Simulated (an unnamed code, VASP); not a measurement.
# Mg2ZnS3: VASP beside the unnamed code

The input INCAR:

```
ALGO = Normal
EDIFF = 1E-6
ENCUT = 600
GGA = PE
GGA_COMPAT = F
ISIF = 2
ISMEAR = 0
LASPH = T
LCHARG = F
LREAL = F
LWAVE = F
NBANDS = 26
NELM = 120
PREC = Accurate
SIGMA = 0.1
```

The input KPOINTS:

```
k-points
0
Gamma
  6 6 2
```

Contents of POSCAR:

```
Mg2ZnS3
1.0
    3.6792038370      0.0000000000      0.0000000000
   -1.8396019185      3.1862839885      0.0000000000
    0.0000000000      0.0000000000      8.9603729752
Mg Zn S
2 1 3
Direct
    0.6666666667      0.3333333333      0.3317017324
    0.3333333333      0.6666666667      0.6682982676
    0.0000000000      0.0000000000      0.0000000000
    0.3333333333      0.6666666667      0.1611193447
    0.6666666667      0.3333333333      0.8388806553
    0.0000000000      0.0000000000      0.5000000000
```

Input for the unnamed code:

```yaml
crystal:
  lattice:
    - [3.679203837, 0.0, 0.0]
    - [-1.8396019185, 3.1862839885, 0.0]
    - [0.0, 0.0, 8.9603729752]
  atoms:
    - { symbol: Mg, position: [0.6666666667, 0.3333333333, 0.3317017324] }
    - { symbol: Mg, position: [0.3333333333, 0.6666666667, 0.6682982676] }
    - { symbol: Zn, position: [0.0, 0.0, 0.0] }
    - { symbol: S, position: [0.3333333333, 0.6666666667, 0.1611193447] }
    - { symbol: S, position: [0.6666666667, 0.3333333333, 0.8388806553] }
    - { symbol: S, position: [0.0, 0.0, 0.5] }
basis:
  ecutwfc: 420
kpoints:
  mp_grid: { grid: [6, 6, 2] }
hamiltonian:
  xc: pbe
scf:
  occupations: { method: gaussian, width: 0.1 }
  lower_state_search: "off"
output:
  forces: true
  stress: true
  eigenvalues: true
```

Alike in both runs: task single point; functional PBE; k mesh 6 × 6 × 2; occupations gaussian, width 0.1 eV; no spin polarisation.

|  | VASP | unnamed code |
| --- | --- | --- |
| version | VASP 6.6.1 | unnamed code |
| potentials or method | VASP PAW PBE potentials, release 64 (Mg, Zn, S) | scalar-relativistic, plane waves, PAW |
| plane-wave cutoff (eV) | 600 | 420 |
| valence electrons in the cell | 34 | 50 |

|  | VASP | unnamed code | unnamed code less VASP |
| --- | --- | --- | --- |
| gap on the k mesh at the Fermi level (eV) | 1.58 | 1.59 | +0.010 |
| least direct gap on the mesh (eV) | 2.11 | 2.11 | +0.009 |
| pressure (GPa) | -0.3 | -0.1 | +0.15 |
| traceless stress, the component that is largest in VASP (GPa) | 0.22 | 0.22 | +0.001 |
| rms of the force components (eV/Å) | 0.010 | 0.008 | -0.0027 |

Atom by atom the forces differ by 0.009 eV/Å (rms over components). VASP's potentials hold 34 valence electrons a cell and the unnamed code's 50, so a difference there can come from the potentials and not from the codes.

Cost of the runs:

- unnamed code: 2.2 s of wall time on 1 thread of an Intel Xeon Platinum 8375C (Ice Lake), started by `dft run input.yaml --threads 1 --pin off --max-ram 2560MiB --backend cpu --events-out ev --progress --plain --runs-dir out`.

Each time is that of a single run on a host shared with other jobs, which can slow it. A time includes anything else that the run computed. The unnamed code was a development build.
